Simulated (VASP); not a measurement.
Input of a VASP 6.6.1 run:

INCAR

```
  PREC = Accurate
  ENCUT = 400
  EDIFF = 1E-6
  ISMEAR = 0
  SIGMA = 0.03
  LREAL = F
  LASPH = T
  NELM = 120
  ALGO = Normal
  ISIF = 2
  LWAVE = F
  LCHARG = F
  LDIPOL = T
  IDIPOL = 3
  DIPOL = 0.5 0.5 0.285
  NBANDS = 20
  GGA_COMPAT = F
  NELMDL = -8
```

Contents of KPOINTS:

```
regular mesh
0
Gamma
  12 12 1
```

File POSCAR:

```
MoS2
1.0
    3.1199606501      0.0000000000      0.0000000000
   -1.5599803251      2.7019651818      0.0000000000
    0.0000000000      0.0000000000     30.0399999981
S Mo
2 1
Direct
    0.6666666667      0.3333333333      0.2332581908
    0.6666666667      0.3333333333      0.3366486001
    0.3333333333      0.6666666667      0.2849533955
```

Potentials or basis: VASP PAW LDA potentials, release 64 (S, Mo_sv).

Launch:

```sh
$ cat potpaw_LDA.64/S/POTCAR potpaw_LDA.64/Mo_sv/POTCAR > POTCAR
$ mpirun -np 1 vasp_std > vasp.out
```

(1) Predict the band gap on the k mesh.

(2) Predict the largest force.

Answers

(1) 1.87 eV.

(2) 0.015 eV/Å.

Cost: the LDA single point behind this (3 atoms in its input) took 1.7 min of wall time on one MPI rank of Intel Xeon 8481C. The host was shared, so the time is rough.
